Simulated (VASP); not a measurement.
SiC, 4 atoms in the cell. The structure is hexagonal, space group P6_3mc (No. 186). The conventional cell has a = 3.076 Å, b = 3.076 Å, c = 5.048 Å, α = 90.00°, β = 90.00°, γ = 120.00°. Si (site symmetry 3m) has 4 C at 1.87 to 1.94 Å within 2.5 Å. Within 2.5 Å of C (site symmetry 3m) lie 4 Si at 1.87 to 1.94 Å. 

```yaml
Program: VASP 6.6.1
Task: band structure
Functional: TB-mBJ
Potentials_or_basis: VASP PAW PBE potentials, release 64 (Si, C)
Cutoff: 640 eV
k_mesh: 13 × 13 × 7
Occupations: gaussian, width 0.03 eV
Spin: no spin polarisation
Tolerance_level: standard
Purpose: bands
Route: KPOINTS_OPT
Further_INCAR_settings: ALGO = Normal; EDIFF = 1e-06; NBANDS = 32
```

Potentials or basis: VASP PAW PBE potentials, release 64 (Si, C).

Launch:

```console
$ cat potpaw_PBE.64/Si/POTCAR potpaw_PBE.64/C/POTCAR > POTCAR
$ cp INCAR.step1 INCAR
$ mpirun -np 1 vasp_std > vasp.out
$ cp INCAR.step2 INCAR
$ mpirun -np 1 vasp_std > vasp.out
```

Hardware: 1 thread of Intel(R) Xeon(R) 6975P-C (Granite Rapids), with other jobs on the host.

**Question.** Estimate the wall time of this run.

**Answer.** Run time: 5.6 min on 1 thread of Intel(R) Xeon(R) 6975P-C (Granite Rapids), with other jobs on the host, peak memory 0.3 GiB. Counts: k points 84.
